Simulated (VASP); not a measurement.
Runs of VASP 6.6.1 on SiF. The structure is that of space group Fm-3m (No. 225), or close to it. The cells are those of the table. The cell was generated, and may not be a known phase.

| spin | cell | k mesh | gap on the mesh (eV) | pressure (GPa) |
| --- | --- | --- | --- | --- |
| collinear | a = 3.212 Å, angles 60.0°, 2 atoms | 6 × 6 × 6 | none | (a) |
| off | a = 3.212 Å, angles 60.0°, 2 atoms | 6 × 6 × 6 | none | 38.7 |
| off | a = 3.556 Å, angles 60.0°, 2 atoms | 6 × 6 × 6 | none | -0.2 |
| off | a = 3.561 Å, angles 60.0°, 2 atoms | 20 × 20 × 20 | none | -0.2 |

Alike in all rows: task single point; level PBE; potentials or basis VASP PAW PBE potentials, release 64 (Si, F); cutoff (eV) 600; smearing gaussian 0.1 eV.

Task: Fill in the values left out.

Result: (a) 38.8.

Caveats: some runs use coarse meshes; an odd number of electrons without spin polarisation forces a metal (at least some runs); a magnetic or distorted state may lie lower (at least some runs).

A gap of «none» marks levels without a gap at the run's occupations.

Timing: 4 timed runs behind this (PBE single point; inputs of 2 atoms) took 5.2 to 62 s of wall time each, on one MPI rank of Intel Xeon (Emerald Rapids) or Intel Xeon 8481C. Launch command: `mpirun -np 1 vasp_std > vasp.out`. The hosts were shared, so the times are rough.
